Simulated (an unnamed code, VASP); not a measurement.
Two plane-wave programs on Nb3P

File POSCAR:

```
Nb3P
1.0
    4.4870282282      0.0000000000      0.0000000000
   -2.2435141141      3.8858804331      0.0000000000
    0.0000000000      0.0000000000      4.6748254813
Nb P
3 1
Direct
    0.0000000000      0.0000000000      0.5000000000
    0.3333333333      0.6666666667      0.0000000000
    0.6666666667      0.3333333333      0.0000000000
    0.0000000000      0.0000000000      0.0000000000
```

The input INCAR.step1:

```
SYSTEM = Nb3P
PREC = Accurate ; ENCUT = 550
ISMEAR = 0 ; SIGMA = 0.1
LREAL = .False. ; LASPH = .True.
NELM = 120 ; GGA = PE
ALGO = Normal ; EDIFF = 1E-5
LWAVE = .True. ; LCHARG = .False.
GGA_COMPAT = .False. ; IBRION = 2
ISIF = 3 ; EDIFFG = -0.005
NELMIN = 4 ; NSW = 100
KPAR = 4
```

Contents of INCAR.step2:

```
SYSTEM = Nb3P
PREC = Accurate ; ENCUT = 550
EDIFF = 1E-7 ; ISMEAR = 0
SIGMA = 0.1 ; LREAL = .False.
LASPH = .True. ; NELM = 120
ALGO = Normal ; ISIF = 3
LWAVE = .False. ; LCHARG = .False.
METAGGA = R2SCAN ; LMIXTAU = .True.
IBRION = 2 ; NSW = 100
EDIFFG = -0.01 ; ISTART = 1
GGA_COMPAT = .False. ; NELMIN = 4
KPAR = 4
```

File KPOINTS:

```
regular mesh
0
Gamma
  12 12 10
  0 0 0
```

Input for the unnamed code:

```yaml
crystal:
  lattice:
    - [4.4870282282, 0.0, 0.0]
    - [-2.2435141141, 3.8858804331, 0.0]
    - [0.0, 0.0, 4.6748254813]
  atoms:
    - { symbol: Nb, position: [0.0, 0.0, 0.5] }
    - { symbol: Nb, position: [0.3333333333, 0.6666666667, 0.0] }
    - { symbol: Nb, position: [0.6666666667, 0.3333333333, 0.0] }
    - { symbol: P, position: [0.0, 0.0, 0.0] }
basis:
  ecutwfc: 500
kpoints:
  mp_grid: { grid: [12, 12, 10] }
hamiltonian:
  xc: r2scan
scf:
  occupations: { method: gaussian, width: 0.1 }
output:
  forces: true
  stress: true
  eigenvalues: true
relax:
  adjacent_minimum: "off"
  f_tol: 0.01
  max_steps: 80
  cell: { stress_tol: 0.05 }
```

Alike in both runs: task relaxation of cell and atoms; functional r2SCAN; k mesh 12 × 12 × 10; occupations gaussian, width 0.1 eV; no spin polarisation.

|  | VASP | unnamed code |
| --- | --- | --- |
| version | VASP 6.6.1 | unnamed code |
| potentials or method | VASP PAW PBE potentials, release 64 (Nb_sv, P) | scalar-relativistic, plane waves, PAW |
| plane-wave cutoff (eV) | 550 | 500 |
| valence electrons in the cell | 44 | 44 |

The unnamed code gave:

```
gap on the k mesh at the Fermi level, each at its own relaxed structure (eV)  : none
relaxed volume (Å³/atom)                                                      : 20.44
relaxed length of the cell vector where the two differ most in proportion (Å) : 4.676
```

**Question.** Estimate VASP's values.

**Answer.** gap on the k mesh at the Fermi level, each at its own relaxed structure (eV): none; relaxed volume (Å³/atom): 20.40; relaxed length of the cell vector where the two differ most in proportion (Å): 4.671.

VASP's potentials were made for PBE, not for r2SCAN. A gap of «none» marks a metal or a gap that the smearing closes.

Time and hardware:

|  | unnamed code | VASP |
| --- | --- | --- |
| wall time | 142 s | not given |
| run on | 1 thread | 4 cores (one MPI rank each) |
| processor | Arm Neoverse V1 | virtual AMD Turin |
| launch command | `dft run input.yaml --threads 1 --pin off --max-ram 3072MiB --backend cpu --events-out ev --progress --plain --runs-dir out` | `mpirun -np 4 vasp_std > vasp.out` |

Each time is that of a single run on a shared host, so it is rough. The unnamed code's time covers its whole relaxation, of 4 steps. The unnamed code was a development build. These times show the scale of the cost.
